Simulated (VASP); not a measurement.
# PbS (F-43m) in VASP: notebook

PbS is run at these levels: PBE, r2SCAN, PBEsol; tasks: single point.

Everything below comes from runs of VASP 6.6.1. Logs are shortened: lines on timing, memory, paths and dates and some standing lists are left out, and cuts for length are marked.

**1. The cell of the first run**

It takes space group F-43m (No. 216, cubic). Conventional cell: a = 6.602 Å, b = 6.602 Å, c = 6.602 Å, α = 90.00°, β = 90.00°, γ = 90.00°. Within 3.8 Å of Pb (site symmetry -43m) lie 4 S at 2.86 Å. Within 3.8 Å of S (site symmetry -43m) lie 4 Pb at 2.86 Å.

**2. Single point, PBE**

INCAR reads:

```
ALGO = Normal
EDIFF = 1E-6
ENCUT = 500
GGA = PE
GGA_COMPAT = F
ISIF = 2
ISMEAR = 0
LASPH = T
LCHARG = T
LELF = T
LREAL = F
LVHAR = T
LWAVE = F
NBANDS = 17
NELM = 120
PREC = Accurate
SIGMA = 0.01
```

KPOINTS reads:

```
k-points
0
Gamma
  2 2 2
```

POSCAR reads:

```
PbS
1.0
    0.0000000000      3.3009775035      3.3009775035
    3.3009775035      0.0000000000      3.3009775035
    3.3009775035      3.3009775035      0.0000000000
Pb S
1 1
Direct
    0.0000000000      0.0000000000      0.0000000000
    0.2500000000      0.2500000000      0.2500000000
```

Potentials or basis: VASP PAW PBE potentials, release 64 (Pb_d, S).

On the command line:

```
$ cat potpaw_PBE.64/Pb_d/POTCAR potpaw_PBE.64/S/POTCAR > POTCAR
$ mpirun -np 1 vasp_std > vasp.out
```

OUTCAR:

```text
EDIFF = 1E-6
   ENCUT = 500
   GGA = PE
   ISIF = 2
   ISMEAR = 0
   LASPH = T
   LREAL = F
   NELM = 120
   PREC = Accurate

 ion  position               nearest neighbor table
   1  0.000  0.000  0.000-   2 2.86   2 2.86   2 2.86   2 2.86
   2  0.250  0.250  0.250-   1 2.86   1 2.86   1 2.86   1 2.86

  LATTYP: Found a face centered cubic cell.
 ALAT       =     6.6019550070

  Lattice vectors:

 A1 = (   0.0000000000,   3.3009775035,   3.3009775035)
 A2 = (   3.3009775035,   0.0000000000,   3.3009775035)
 A3 = (   3.3009775035,   3.3009775035,   0.0000000000)

Analysis of symmetry for initial positions (statically):
=====================================================================
 Subroutine PRICEL returns:
 Original cell was already a primitive cell.

 Routine SETGRP: Setting up the symmetry group for a
 face centered cubic supercell.

 Subroutine GETGRP returns: Found 24 space group operations
 (whereof 24 operations were pure point group operations)
 out of a pool of 48 trial point group operations.

The static configuration has the point symmetry T_d .

Analysis of symmetry for dynamics (positions and initial velocities):
=====================================================================
 Subroutine PRICEL returns:
 Original cell was already a primitive cell.

 Routine SETGRP: Setting up the symmetry group for a
 face centered cubic supercell.

 Subroutine GETGRP returns: Found 24 space group operations
 (whereof 24 operations were pure point group operations)
 out of a pool of 48 trial point group operations.

The dynamic configuration has the point symmetry T_d .

 Subroutine INISYM returns: Found 24 space group operations
 (whereof 24 operations are pure point group operations),
 and found     1 'primitive' translations

----------------------------------------------------------------------------------------

                                     Primitive cell

  volume of cell :      71.9379

  direct lattice vectors                    reciprocal lattice vectors
     0.000000000  3.300977503  3.300977503    -0.151470284  0.151470284  0.151470284
     3.300977503  0.000000000  3.300977503     0.151470284 -0.151470284  0.151470284
     3.300977503  3.300977503  0.000000000     0.151470284  0.151470284 -0.151470284

  length of vectors
     4.668287155  4.668287155  4.668287155     0.262354228  0.262354228  0.262354228

  position of ions in fractional coordinates (direct lattice)
     0.000000000  0.000000000  0.000000000
     0.250000000  0.250000000  0.250000000

  ion indices of the primitive-cell ions
   primitive index   ion index
                 1           1
                 2           2

----------------------------------------------------------------------------------------

 KPOINTS: k-points

Automatic generation of k-mesh.
 Grid dimensions read from file:
 generate k-points for:    2    2    2

 Generating k-lattice:

  Cartesian coordinates                     Fractional coordinates (reciprocal lattice)
    -0.075735142  0.075735142  0.075735142     0.500000000  0.000000000  0.000000000
     0.075735142 -0.075735142  0.075735142     0.000000000  0.500000000  0.000000000
     0.075735142  0.075735142 -0.075735142     0.000000000  0.000000000  0.500000000

  Length of vectors
     0.131177114  0.131177114  0.131177114

  Shift w.r.t. Gamma in fractional coordinates (k-lattice)
     0.000000000  0.000000000  0.000000000

 Subroutine IBZKPT returns following result:
 ===========================================

 Found      3 irreducible k-points:

 Following reciprocal coordinates:
            Coordinates               Weight
  0.000000  0.000000  0.000000      1.000000
  0.500000  0.000000  0.000000      4.000000
  0.500000  0.500000  0.000000      3.000000
   k-points           NKPTS =      3   k-points in BZ     NKDIM =      3   number of bands    NBANDS=     17
   number of dos      NEDOS =    301   number of ions     NIONS =      2
   total plane-waves  NPLWV =  46656
   dimension x,y,z NGX =    36 NGY =   36 NGZ =   36
   dimension x,y,z NGXF=    72 NGYF=   72 NGZF=   72
   ions per type =               1   1
   NGX,Y,Z   is equivalent  to a cutoff of  12.82, 12.82, 12.82 a.u.
   NGXF,Y,Z  is equivalent  to a cutoff of  25.64, 25.64, 25.64 a.u.
 SYSTEM =  unknown system
   PREC   = accura    normal or accurate (medium, high low for compatibility)
   ISTART =      0    job   : 0-new  1-cont  2-samecut
   ICHARG =      2    charge: 1-file 2-atom 10-const
   ISPIN  =      1    spin polarized calculation?
   LNONCOLLINEAR =      F non collinear calculations
   LSORBIT =      F    spin-orbit coupling
   LASPH  =      T    aspherical Exc in radial PAW
   ENCUT  =  500.0 eV  36.75 Ry    6.06 a.u.   8.51  8.51  8.51*2*pi/ulx,y,z
   NELM   =    120;   NELMIN=  2; NELMDL= -5     # of ELM steps
   EDIFF  = 0.1E-05   stopping-criterion for ELM
   LREAL  =      F    real-space projection
   EDIFFG = 0.1E-04   stopping-criterion for IOM
   NSW    =      0    number of steps for IOM
   IBRION =     -1    ionic relax: 0-MD 1-quasi-New 2-CG
   NFREE  =      0    steps in history (QN), initial steepest desc. (CG)
   ISIF   =      2    stress and relaxation
   ISYM   =      2    0-nonsym 1-usesym 2-fastsym
   POTIM  = 0.5000    time-step for ionic-motion
   TEBEG  =    0.0;   TEEND  =   0.0 temperature during run
   PSTRESS=    0.0 pullay stress
   NELECT =      20.0000    total number of electrons
   NUPDOWN=      -1.0000    fix difference up-down
   EMIN   =  10.00;   EMAX   =-10.00  energy-range for DOS
   EFERMI =   0.00;   METHOD = LEGACY
   ISMEAR =     0;   SIGMA  =   0.01  broadening in eV -4-tet -1-fermi 0-gaus
   EFERMI_NEDOS =   21; number of points for ismear=-14 and -15
   IALGO  =     38    algorithm
   IMIX   =      4    mixing-type and parameters
     AMIX     =   0.40;   BMIX     =  1.00
     AMIX_MAG =   1.60;   BMIX_MAG =  1.00
  volume/ion in A,a.u.               =      35.97       242.73
  Fermi-wavevector in a.u.,A,eV,Ry     =   1.068478  2.019131 15.533028  1.141645
  Thomas-Fermi vector in A             =   2.204127
   LORBIT       =      0    0 simple, 1 ext, 2 COOP (PROOUT), +10 PAW based schemes
   GGA     = PE    functional components
   LHFCALC =     F    Hartree Fock is set to
   AEXX    =    0.0000 exact exchange contribution
   IVDW    =     0    specifies the selected vdW correction
   LEPSILON=     F    determine dielectric tensor
   LRPA    =     F    only Hartree local field effects (RPA)
 non-spin polarized calculation
 Gauss-broadening in eV      SIGMA  =   0.01
  energy-cutoff  :      500.00
  volume of cell :       71.94
 maximum number of plane-waves:      1850
 NGX is ok and might be reduce to    36
   NGX = 17   NGY = 17   NGZ = 17

 number of electron      19.9999996 magnetization

 Free energy of the ion-electron system (eV)
  ---------------------------------------------------
  ext. energy  EPLUGINS =         0.00000000
  ---------------------------------------------------
  free energy    TOTEN  =        -8.60293272 eV

  energy without entropy =       -8.60293272  energy(sigma->0) =       -8.60293272

 E-fermi :   2.4841     XC(G=0):  -7.9501

 val. band max:        2.3718279138   @ k =   0.5000   0.5000   0.0000
 cond. band min:       3.6725508695   @ k =   0.5000   0.5000   0.0000
 fundamental gap:      1.3007229557
 Fermi energy:         2.4841335745

 k-point     1 :       0.0000    0.0000    0.0000
  band No.  band energies     occupation
      1     -13.8178      2.00000
      2     -13.8178      2.00000
      3     -13.8178      2.00000
      4     -13.7811      2.00000
      5     -13.7811      2.00000
      6      -9.7717      2.00000
[... 9 lines left out ...]
     16      11.4744      0.00000
     17      12.4914      0.00000

 k-point     2 :       0.5000    0.0000    0.0000
  band No.  band energies     occupation
      1     -13.8481      2.00000
      2     -13.8079      2.00000
      3     -13.8079      2.00000
      4     -13.7767      2.00000
      5     -13.7767      2.00000
      6      -9.0460      2.00000
[... 9 lines left out ...]
     16      11.6650      0.00000
     17      11.6650      0.00000

 k-point     3 :       0.5000    0.5000    0.0000
  band No.  band energies     occupation
      1     -13.8718      2.00000
      2     -13.7906      2.00000
      3     -13.7906      2.00000
      4     -13.7906      2.00000
      5     -13.7718      2.00000
      6      -8.7558      2.00000
[... 9 lines left out ...]
     16      12.7206      0.00000
     17      13.0626      0.00000

------------------------ aborting loop because EDIFF is reached ----------------------------------------

  FORCE on cell =-STRESS in cart. coord.  units (eV):
  Direction    XX          YY          ZZ          XY          YZ          ZX
  --------------------------------------------------------------------------------------
  -------------------------------------------------------------------------------------
  Total       -0.1368656     -0.1368656     -0.1368656      0.0000000     -0.0000000      0.0000000
  in kB       -3.0482270     -3.0482270     -3.0482270      0.0000000     -0.0000000      0.0000000
  external PRESSURE =      -3.0482270 kB  Pullay stress =       0.0000000 kB

 VOLUME and BASIS-vectors are now :
 -----------------------------------------------------------------------------
  energy-cutoff  :      500.00
  volume of cell :       71.94
      direct lattice vectors                 reciprocal lattice vectors
     0.000000000  3.300977503  3.300977503    -0.151470284  0.151470284  0.151470284
     3.300977503  0.000000000  3.300977503     0.151470284 -0.151470284  0.151470284
     3.300977503  3.300977503  0.000000000     0.151470284  0.151470284 -0.151470284

 POSITION                                       TOTAL-FORCE (eV/Angst)
 -----------------------------------------------------------------------------------
      0.00000      0.00000      0.00000        -0.000000     -0.000000     -0.000000
      1.65049      1.65049      1.65049         0.000000      0.000000      0.000000
 -----------------------------------------------------------------------------------
    total drift:                                0.000000      0.000000      0.000000

  FREE ENERGIE OF THE ION-ELECTRON SYSTEM (eV)
  ---------------------------------------------------
  free  energy   TOTEN  =        -8.6029327167 eV

  energy  without entropy=       -8.6029327167  energy(sigma->0) =       -8.60293272
```

Wall time 6.9 s (1 thread of Intel Xeon Platinum 8375C at 2.90GHz (Ice Lake), shared host); peak memory 0.19 GiB.

Results:

```
Free energy            : -8.6029 eV
Pressure               : -0.3 GPa
Band gap on the k mesh : 1.30 eV
```

Caveat: the k points lie up to 0.82 Å⁻¹ apart, too coarse for converged energies, forces and pressures; the structure was generated, so it needn't be the stable form of PbS; spin-orbit coupling is left out, which moves the levels of the heavy elements. A k mesh can miss the band edges.

**3. Single point, r2SCAN**

POSCAR is that of step 2.

INCAR.step1 reads:

```
PREC = Accurate
ENCUT = 550
ISMEAR = 0
SIGMA = 0.01
LREAL = False
LASPH = True
NELM = 120
NBANDS = 17
GGA = PE
ALGO = Normal
EDIFF = 1E-5
LWAVE = True
LCHARG = False
GGA_COMPAT = False
```

INCAR.step2 reads:

```
PREC = Accurate
ENCUT = 550
EDIFF = 1E-6
ISMEAR = 0
SIGMA = 0.01
LREAL = False
LASPH = True
NELM = 120
ALGO = Normal
ISIF = 2
LWAVE = False
LCHARG = True
METAGGA = R2SCAN
LMIXTAU = True
LELF = True
LVHAR = True
NBANDS = 17
ISTART = 1
GGA_COMPAT = False
```

KPOINTS reads:

```
regular mesh
0
Gamma
  2 2 2
```

Potentials or basis: VASP PAW PBE potentials, release 64 (Pb_d, S).

On the command line:

```
$ cat potpaw_PBE.64/Pb_d/POTCAR potpaw_PBE.64/S/POTCAR > POTCAR
$ cp INCAR.step1 INCAR
$ mpirun -np 1 vasp_std > vasp.out
$ cp INCAR.step2 INCAR
$ mpirun -np 1 vasp_std > vasp.out
```

Run time: 24 s. Hardware: 1 thread of Intel Xeon Platinum 8375C at 2.90GHz (Ice Lake), shared host; peak memory 0.21 GiB.

The run converged. Its results:

| Item | Value |
| --- | --- |
| Free energy | -65.3254 eV |
| Pressure | -1.1 GPa |
| Band gap on the k mesh | 1.47 eV |

Levels at points of the mesh, in eV from the valence-band top:
| k point | band 6 | band 7 | band 8 | band 9 | band 10 | band 11 | band 12 | band 13 | band 14 | band 15 |
| --- | --- | --- | --- | --- | --- | --- | --- | --- | --- | --- |
| (0.00, 0.00, 0.00) | -12.72 | -5.53 | -1.36 | -1.36 | -1.36 | 3.24 | 3.24 | 3.24 | 5.91 | 9.60 |
| (0.50, 0.00, 0.00) | -11.97 | -7.43 | -1.87 | -1.87 | -1.46 | 3.96 | 3.96 | 4.33 | 7.74 | 9.38 |
| (0.50, 0.50, 0.00) | -11.68 | -7.84 | -2.58 | -2.58 | 0.00 | 1.47 | 5.96 | 5.96 | 6.74 | 9.54 |

Caveat: the k points lie up to 0.82 Å⁻¹ apart, too coarse for converged energies, forces and pressures; the structure was generated, so it needn't be the stable form of PbS; the PAW data sets were made with another functional, which shifts forces and pressure a little; spin-orbit coupling is left out, which moves the levels of the heavy elements. A k mesh can miss the band edges.

**4. Single point, PBE**

INCAR reads:

```
SYSTEM = PbS
PREC = Accurate ; ENCUT = 500
EDIFF = 1E-6 ; ISMEAR = 0
SIGMA = 0.01 ; LREAL = .False.
LASPH = .True. ; NELM = 120
ALGO = Normal ; ISIF = 2
LWAVE = .False. ; LCHARG = .False.
GGA = PE ; NBANDS = 17
GGA_COMPAT = .False.
```

KPOINTS reads:

```
regular mesh
0
Gamma
  4 4 4
  0 0 0
```

POSCAR is that of step 3.

On the command line:

```
$ cat potpaw_PBE.64/Pb_d/POTCAR potpaw_PBE.64/S/POTCAR > POTCAR
$ mpirun -np 1 vasp_std > vasp.out
```

It took 11 s on 1 thread of Intel Xeon Platinum 8375C at 2.90GHz (Ice Lake), shared host; peak memory 0.2 GiB.

The run converged. Its results:

| Item | Value |
| --- | --- |
| Free energy | -8.4105 eV |
| Pressure | 0.7 GPa |
| Band gap on the k mesh | 0.80 eV (least direct gap 1.27 eV) |

Levels at points of the mesh, in eV from the valence-band top:
```tsv
k point	band 8	band 9	band 10	band 11	band 12	band 13
(0.00, 0.00, 0.00)	-1.73	-1.73	-1.73	2.49	2.49	2.49
(0.50, 0.00, 0.00)	-2.24	-2.24	-1.92	3.20	3.20	3.60
(0.50, 0.50, 0.00)	-2.93	-2.93	-0.47	0.80	5.09	5.09
```

Caveat: the structure was generated, so it needn't be the stable form of PbS; spin-orbit coupling is left out, which moves the levels of the heavy elements. A k mesh can miss the band edges.

**5. Single point, PBEsol**

INCAR reads:

```
PREC     = Accurate       # precision mode
ENCUT    = 500            # plane-wave cutoff, eV
EDIFF    = 1E-6           # SCF threshold, eV
ISMEAR   = 0              # smearing method
SIGMA    = 0.01           # smearing width, eV
LREAL    = False          # projectors in reciprocal space
LASPH    = True           # aspherical terms in the spheres
NELM     = 120            # most SCF steps
ALGO     = Normal         # electronic algorithm
ISIF     = 2              # what is computed and relaxed
LWAVE    = False          # write WAVECAR
LCHARG   = False          # write CHGCAR
GGA      = PS             # functional
NBANDS   = 17             # bands
GGA_COMPAT= False
```

KPOINTS reads:

```
Automatic mesh
0
Gamma
  4 4 4
```

POSCAR is that of step 4.

On the command line:

```
$ cat potpaw_PBE.64/Pb_d/POTCAR potpaw_PBE.64/S/POTCAR > POTCAR
$ mpirun -np 1 vasp_std > vasp.out
```

Run time: 10 s. Hardware: 1 thread of Intel Xeon Platinum 8375C at 2.90GHz (Ice Lake), shared host; peak memory 0.2 GiB.

The run converged. Its results:

| Quantity | Value |
| --- | --- |
| Free energy | -8.9323 eV |
| Pressure | -1.1 GPa |
| Band gap on the k mesh | 0.71 eV (least direct gap 1.19 eV) |

Levels at points of the mesh, in eV from the valence-band top:
| k point | band 6 | band 7 | band 8 | band 9 | band 10 | band 11 | band 12 | band 13 | band 14 | band 15 |
| --- | --- | --- | --- | --- | --- | --- | --- | --- | --- | --- |
| (0.00, 0.00, 0.00) | -12.62 | -5.98 | -1.74 | -1.74 | -1.74 | 2.43 | 2.43 | 2.43 | 5.12 | 8.56 |
| (0.50, 0.00, 0.00) | -11.88 | -7.75 | -2.25 | -2.25 | -1.97 | 3.15 | 3.15 | 3.54 | 6.90 | 8.46 |
| (0.50, 0.50, 0.00) | -11.58 | -8.15 | -2.96 | -2.96 | -0.49 | 0.71 | 5.06 | 5.06 | 5.87 | 8.56 |

Caveat: the structure was generated, so it needn't be the stable form of PbS; the PAW data sets were made with another functional, which shifts forces and pressure a little; spin-orbit coupling is left out, which moves the levels of the heavy elements.

**6. Single point, r2SCAN**

POSCAR is that of step 5.

INCAR.step1 reads:

```
SYSTEM = PbS
PREC = Accurate
ENCUT = 550
ISMEAR = 0
SIGMA = 0.01
LREAL = .False.
LASPH = .True.
NELM = 120
NBANDS = 17
GGA = PE
ALGO = Normal
EDIFF = 1E-5
LWAVE = .True.
LCHARG = .False.
GGA_COMPAT = .False.
```

INCAR.step2 reads:

```
SYSTEM = PbS
PREC = Accurate
ENCUT = 550
EDIFF = 1E-6
ISMEAR = 0
SIGMA = 0.01
LREAL = .False.
LASPH = .True.
NELM = 120
ALGO = Normal
ISIF = 2
LWAVE = .False.
LCHARG = .False.
METAGGA = R2SCAN
LMIXTAU = .True.
NBANDS = 17
ISTART = 1
GGA_COMPAT = .False.
```

KPOINTS reads:

```
regular mesh
0
Gamma
  4 4 4
  0 0 0
```

Potentials or basis: VASP PAW PBE potentials, release 64 (Pb_d, S).

On the command line:

```
$ cat potpaw_PBE.64/Pb_d/POTCAR potpaw_PBE.64/S/POTCAR > POTCAR
$ cp INCAR.step1 INCAR
$ mpirun -np 1 vasp_std > vasp.out
$ cp INCAR.step2 INCAR
$ mpirun -np 1 vasp_std > vasp.out
```

Run time: 33 s. Hardware: 1 thread of Intel Xeon Platinum 8375C at 2.90GHz (Ice Lake), shared host; peak memory 0.22 GiB.

It converged, with:

| Property | Result |
| --- | --- |
| Free energy | -65.1172 eV |
| Pressure | 0.0 GPa |
| Band gap on the k mesh | 0.95 eV (least direct gap 1.45 eV) |

Levels at points of the mesh, in eV from the valence-band top:
```csv
k point,band 7,band 8,band 9,band 10,band 11,band 12,band 13,band 14
"(0.00, 0.00, 0.00)",-6.02,-1.85,-1.85,-1.85,2.74,2.74,2.74,5.41
"(0.50, 0.00, 0.00)",-7.92,-2.36,-2.36,-1.95,3.46,3.46,3.83,7.24
"(0.50, 0.50, 0.00)",-8.33,-3.07,-3.07,-0.49,0.95,5.46,5.46,6.26
```

Caveat: the structure was generated, so it needn't be the stable form of PbS; the PAW data sets were made with another functional, which shifts forces and pressure a little; spin-orbit coupling is left out, which moves the levels of the heavy elements.

**7. Overview**

| level | k mesh | cutoff (eV) | gap on the mesh (eV) | pressure (GPa) |
| --- | --- | --- | --- | --- |
| PBE | 2 × 2 × 2 | 500 | 1.30 | -0.3 |
| r2SCAN | 2 × 2 × 2 | 550 | 1.47 | -1.1 |
| PBE | 4 × 4 × 4 | 500 | 0.80 | 0.7 |
| PBEsol | 4 × 4 × 4 | 500 | 0.71 | -1.1 |
| r2SCAN | 4 × 4 × 4 | 550 | 0.95 | 0.0 |

Alike in all rows: task single point; potentials or basis VASP PAW PBE potentials, release 64 (Pb_d, S); no spin polarisation; cell as given; smearing gaussian 0.01 eV.

Caveats: some runs use coarse meshes; the structure was generated, so it needn't be the stable form of PbS; spin-orbit coupling is left out, which moves the levels of the heavy elements; the PAW data sets were made with another functional, which shifts forces and pressure a little (at least some runs).

Absolute energies hang on the potentials; compare differences alone.
